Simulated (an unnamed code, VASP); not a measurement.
# One calculation of NbInSe4, two programs

```
Nb In Se
1.0
     5.77654    0.00000    0.00000
    -2.88827    5.00263    0.00000
     0.00000    0.00000    6.15669
Nb In Se
1 1 4
Direct
  0.00000 0.00000 0.00000
  0.00000 0.00000 0.50000
  0.33333 0.66667 0.00000
  0.66667 0.33333 0.00000
  0.33333 0.66667 0.50000
  0.66667 0.33333 0.50000
```

Alike in both runs: task single point; functional PBE; k mesh 3 × 3 × 4; occupations gaussian, width 0.1 eV; collinear spin.

|  | VASP | unnamed code |
| --- | --- | --- |
| version | VASP 6.6.1 | unnamed code |
| potentials or method | VASP PAW PBE potentials, release 64 (Nb_sv, In_d, Se) | scalar-relativistic, plane waves, PAW |
| plane-wave cutoff (eV) | 520 | 420 |
| valence electrons in the cell | 50 | 90 |

|  | VASP | unnamed code | unnamed code less VASP |
| --- | --- | --- | --- |
| gap on the k mesh at the Fermi level (eV) | none | none | - |
| pressure (GPa) | -10.6 | -10.5 | +0.09 |
| traceless stress, the component that is largest in VASP (GPa) | 0.50 | 0.49 | -0.010 |
| net moment per atom (μB) | 0.36 | 0.43 | +0.068 |
| size of the moment on the site where the two differ most (μB) | 0.08 | 0.24 | +0.167 |

Site moments also hang on the region over which each program counts them. A gap of «none» marks a metal or a gap that the smearing closes. VASP's potentials hold 50 valence electrons a cell and the unnamed code's 90, so a difference there can come from the potentials and not from the codes. The unnamed code's warnings: no starting moments.

The k mesh is coarse, so the values compare programs but aren't converged.

Time and hardware:

- unnamed code: 26 s of wall time on 1 thread of an Arm Neoverse V1, started by `dft run input.yaml --threads 1 --pin off --max-ram 2560MiB --backend cpu --events-out ev --progress --plain --runs-dir out`.

Each run was timed once on a shared host, so it is rough. A run may also have computed things that aren't shown. The unnamed code was a development build. These times show the scale of the cost.
